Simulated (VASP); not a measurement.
Set up this calculation in VASP 6.6.1, as the native input.

```
Task                   : single point
Functional             : PBE
Dispersion             : D3(BJ)
Potentials or basis    : VASP PAW PBE potentials, release 64 (Pt, S)
Cutoff                 : 500 eV
k mesh                 : 12 × 12 × 8
Occupations            : gaussian, width 0.03 eV
Spin                   : no spin polarisation
Dipole correction      : no
Further INCAR settings : ALGO = Normal; EDIFF = 1e-06; NBANDS = 18
```

The structure of PtS2 lies in POSCAR:

```
PtS2
1.0
    3.5832742325      0.0000000000      0.0000000000
   -1.7916371163      3.1032065141      0.0000000000
    0.0000000000      0.0000000000      4.6628322088
Pt S
1 2
Direct
    0.0035773087      0.0000000000      0.0000000000
    0.2936489579      0.6666666667      0.2587415406
    0.6845832412      0.3333333333      0.7412584594
```

This cell differs from its parent crystal: atoms displaced along several vibrational modes.

The input as run:

INCAR

```
ALGO = Normal
EDIFF = 1E-6
ENCUT = 500
GGA = PE
GGA_COMPAT = False
ISIF = 2
ISMEAR = 0
IVDW = 12
LASPH = True
LCHARG = False
LREAL = False
LWAVE = False
NBANDS = 18
NELM = 120
PREC = Accurate
SIGMA = 0.03
```

KPOINTS

```
k-points
0
Gamma
  12 12 8
```

Potentials or basis: VASP PAW PBE potentials, release 64 (Pt, S).

Command:

```bash
$ cat potpaw_PBE.64/Pt/POTCAR potpaw_PBE.64/S/POTCAR > POTCAR
$ mpirun -np 1 vasp_std > vasp.out
```

It gave:

```yaml
Pressure: 0.9 GPa
Largest_force: 1.503 eV/Å
Band_gap_on_the_k_mesh: zero (bands 11 and 12 overlap by 0.09 eV)
Dispersion_energy_per_atom: -0.451 eV
```

Caveat: the cell differs from its parent crystal (atoms displaced along several vibrational modes); spin-orbit coupling is left out, which moves the levels of the heavy elements; forces of over 1 eV/Å act on the atoms, so gaps and moduli don't describe the material at rest.

It took 16 min on 1 thread of Oxide Virtual Turin-like Processor (shared host), peak memory 0.53 GiB.
